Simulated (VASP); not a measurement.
The system is InGaAs2.

```
CELL_PARAMETERS angstrom
-5.84485 5.84485 0.00000
-5.84485 0.00000 5.84485
0.00000 5.84485 5.84485
ATOMIC_POSITIONS crystal
In 0.00000 0.00000 0.00000
In 0.50000 0.00000 0.00000
In 0.00000 0.50000 0.00000
In 0.50000 0.00000 0.50000
Ga 0.00000 0.00000 0.50000
Ga 0.50000 0.50000 0.00000
Ga 0.00000 0.50000 0.50000
Ga 0.50000 0.50000 0.50000
As 0.87500 0.87500 0.37500
As 0.37500 0.87500 0.37500
As 0.87500 0.37500 0.37500
As 0.87500 0.87500 0.87500
As 0.37500 0.37500 0.37500
As 0.37500 0.87500 0.87500
As 0.87500 0.37500 0.87500
As 0.37500 0.37500 0.87500
```

```yaml
Program: VASP 6.6.1
Task: relaxation of cell and atoms
Functional: PBEsol
Potentials_or_basis: VASP PAW PBE potentials, release 64 (In_d, Ga_d, As)
Cutoff: 600 eV
k_mesh: 6 × 6 × 6
Occupations: gaussian, width 0.03 eV
Spin: no spin polarisation
```

At the start: pressure 2.0 GPa; volume 24.96 Å³/atom.

Where does the relaxation end?

Over 9 steps the energy falls by 37.3 meV/atom and the volume is 25.43 Å³/atom (+1.9 %); space group Ima2 (No. 46, to 0.1 Å) before and after.

Step by step:
```
step  energy change (eV)  largest force (eV/Å)  pressure (GPa)  volume (Å³)
   1              0.0000                1.3897            1.95       399.35
   2             -0.4659                0.5102           -1.26       417.20
   3             -0.4713                0.4328           -1.56       419.33
   4             -0.5916                0.1120           -0.14       407.98
   5             -0.5928                0.1122            0.05       406.70
   6             -0.5928                0.1146            0.02       406.95
   7             -0.5954                0.0463           -0.02       407.03
   8             -0.5959                0.0346           -0.03       407.09
   9             -0.5962                0.0100            0.01       406.80
```

Final structure:
```
CELL_PARAMETERS angstrom
-5.88266 5.88266 0.00000
-5.88449 -0.00184 5.87400
0.00184 5.88449 5.87400
ATOMIC_POSITIONS crystal
In 0.99927 0.00073 0.00073
In 0.49927 0.00073 0.00073
In 0.00005 0.49891 0.00098
In 0.50005 0.00098 0.49891
Ga 0.00016 0.99995 0.49972
Ga 0.50016 0.49972 0.99995
Ga 0.99986 0.50014 0.50014
Ga 0.49986 0.50014 0.50014
As 0.88481 0.86525 0.38486
As 0.36508 0.86525 0.38486
As 0.87047 0.37027 0.38880
As 0.88030 0.88013 0.85928
As 0.37047 0.38880 0.37027
As 0.38030 0.85928 0.88013
As 0.86508 0.38486 0.86525
As 0.38481 0.38486 0.86525
```

Caveat: the PAW data sets were made with another functional, which shifts forces and pressure a little.

Run time: the PBEsol cell relaxation behind this (16 atoms in its input) took 1.8 h of wall time on 4 MPI ranks of Intel Xeon Platinum 8488C (Sapphire Rapids). Command: `mpirun -np 4 vasp_std > vasp.out`. The host was shared with other jobs.
